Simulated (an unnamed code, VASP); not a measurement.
NaAl2O3: VASP beside the unnamed code

The input INCAR:

```
ALGO     = Normal         # electronic algorithm
EDIFF    = 1E-6           # SCF threshold, eV
EDIFFG   = -0.08          # ionic threshold
ENCUT    = 600            # plane-wave cutoff, eV
GGA      = PE             # functional
IBRION   = 2              # ionic algorithm
ISIF     = 3              # what is computed and relaxed
ISMEAR   = 0              # smearing method
LASPH    = True           # aspherical terms in the spheres
LCHARG   = False          # write CHGCAR
LREAL    = False          # projectors in reciprocal space
LWAVE    = False          # write WAVECAR
NELM     = 100            # most SCF steps
NSW      = 36             # ionic steps
PREC     = Accurate       # precision mode
SIGMA    = 0.2            # smearing width, eV
```

Contents of KPOINTS:

```
k-points
0
Gamma
  4 4 5
```

File POSCAR:

```
NaAl2O3
1.0
    5.0707434100      0.0000000000      0.0000000000
   -2.5353717000      4.3913926100      0.0000000000
    0.0000000000      0.0000000000      3.5021852600
Na Al O
1 2 3
Direct
    0.0000000000      0.0000000000      0.5000000000
    0.3333333300      0.6666666700      0.5000000000
    0.6666666700      0.3333333300      0.5000000000
    0.5000000000      0.0000000000      0.5000000000
    0.0000000000      0.5000000000      0.5000000000
    0.5000000000      0.5000000000      0.5000000000
```

Input for the unnamed code:

```yaml
crystal:
  lattice:
    - [5.07074341, 0.0, 0.0]
    - [-2.5353717, 4.39139261, 0.0]
    - [0.0, 0.0, 3.50218526]
  atoms:
    - { symbol: Na, position: [0.0, 0.0, 0.5] }
    - { symbol: Al, position: [0.33333333, 0.66666667, 0.5] }
    - { symbol: Al, position: [0.66666667, 0.33333333, 0.5] }
    - { symbol: O, position: [0.5, 0.0, 0.5] }
    - { symbol: O, position: [0.0, 0.5, 0.5] }
    - { symbol: O, position: [0.5, 0.5, 0.5] }
basis:
  ecutwfc: 420
kpoints:
  mp_grid: { grid: [4, 4, 5] }
hamiltonian:
  xc: pbe
scf:
  occupations: { method: gaussian, width: 0.2 }
  lower_state_search: "off"
output:
  forces: true
  stress: true
  eigenvalues: true
relax:
  adjacent_minimum: "off"
  f_tol: 0.08
  max_steps: 16
  cell: { stress_tol: 0.8 }
```

Alike in both runs: task relaxation of cell and atoms; functional PBE; k mesh 4 × 4 × 5; occupations gaussian, width 0.2 eV; no spin polarisation.

|  | VASP | unnamed code |
| --- | --- | --- |
| version | VASP 6.6.1 | unnamed code |
| potentials or method | VASP PAW PBE potentials, release 64 (Na_pv, Al, O) | scalar-relativistic, plane waves, PAW |
| plane-wave cutoff (eV) | 600 | 420 |
| valence electrons in the cell | 31 | 33 |

|  | VASP | unnamed code | unnamed code less VASP |
| --- | --- | --- | --- |
| gap on the k mesh at the Fermi level, each at its own relaxed structure (eV) | none | none | - |
| relaxed volume (Å³/atom) | 20.03 | 20.27 | +0.240 |
| relaxed length of the cell vector where the two differ most in proportion (Å) | 3.996 | 4.027 | +0.0310 |

A gap of «none» marks a metal or a gap that the smearing closes. VASP's potentials hold 31 valence electrons a cell and the unnamed code's 33, so a difference there can come from the potentials and not from the codes.

Noted on VASP's run: the volume moved by over 15 %.

How long it took:

|  | VASP | unnamed code |
| --- | --- | --- |
| wall time | not given | 43 s |
| run on | 1 core | 1 thread |
| processor | AMD EPYC 9R45 (Zen 5) | Arm Neoverse N1 |
| launch command | `mpirun -np 1 vasp_std > vasp.out` | `dft run input.yaml --threads 1 --pin off --max-ram 2560MiB --backend cpu --events-out ev --progress --plain --runs-dir out` |

Each run was timed once on a shared host, so it is rough. The unnamed code's time covers its whole relaxation, of 11 steps. The unnamed code was a development build. These times show the scale of the cost.
